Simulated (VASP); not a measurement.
Si16C17 (a cell with a defect), 33 atoms in the cell. The cell holds a defect, 33 atoms: a = 6.188 Å, b = 6.188 Å, c = 10.129 Å, α = 90.00°, β = 90.00°, γ = 120.00°. 

| Property | Result |
| --- | --- |
| Program | VASP 6.6.1 |
| Task | single point |
| Functional | PBE |
| Potentials or basis | VASP PAW PBE potentials, release 64 (Si, C) |
| Cutoff | 520 eV |
| k mesh | 1 × 1 × 1, shifted |
| Occupations | fermi-dirac, width 0.01 eV |
| Spin | no spin polarisation |
| Dipole correction | no |
| Further INCAR settings | LREAL = Auto; ALGO = Normal; EDIFF = 1e-06; NBANDS = 88 |

Potentials or basis: VASP PAW PBE potentials, release 64 (Si, C).

Run with:

```sh
$ cat potpaw_PBE.64/Si/POTCAR potpaw_PBE.64/C/POTCAR > POTCAR
$ mpirun -np 1 vasp_std > vasp.out
```

Hardware: 1 thread of Intel(R) Xeon(R) Processor (Emerald Rapids) (shared host).

**Question.** Estimate the wall time of this run.

**Answer.** It took 5.1 min on 1 thread of Intel(R) Xeon(R) Processor (Emerald Rapids), on a shared host, peak memory 0.47 GiB. Counts: scf iterations 14, k points 6.
